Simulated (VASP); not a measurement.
# Ca: single point with PBE

Crystal: Ca.

```xyz
1
Lattice="0.0000 2.7636 2.7636 2.7636 0.0000 2.7636 2.7636 2.7636 0.0000" Properties=species:S:1:pos:R:3 pbc="T T T"
Ca    0.0000    0.0000    0.0000
```

```yaml
Program: VASP 6.6.1
Task: single point
Functional: PBE
Potentials_or_basis: VASP PAW PBE potentials, release 64 (Ca_sv)
Cutoff: 500 eV
k_mesh: 14 × 14 × 14
Occupations: gaussian, width 0.05 eV
Spin: no spin polarisation
Dipole_correction: no
Further_INCAR_settings: ALGO = Normal; EDIFF = 1e-06; NBANDS = 11
```

- Pressure: 0.0 GPa
- Band gap on the k mesh: zero (bands 5 and 6 overlap by 0.31 eV)

Levels at points of the mesh, in eV from the Fermi level:
```tsv
k point	band 2	band 3	band 4	band 5	band 6	band 7	band 8	band 9
(0.00, 0.00, 0.00)	-22.92	-22.92	-22.92	-4.01	2.35	2.35	2.35	3.42
(0.50, 0.00, 0.00)	-23.06	-22.94	-22.94	-0.97	-0.15	2.24	2.24	4.11
(0.50, 0.50, 0.00)	-23.05	-22.97	-22.97	-0.44	0.59	0.98	4.10	4.29
```

Run time: 42 s on 1 thread of Intel Xeon 8481C (shared host), peak memory 0.19 GiB.
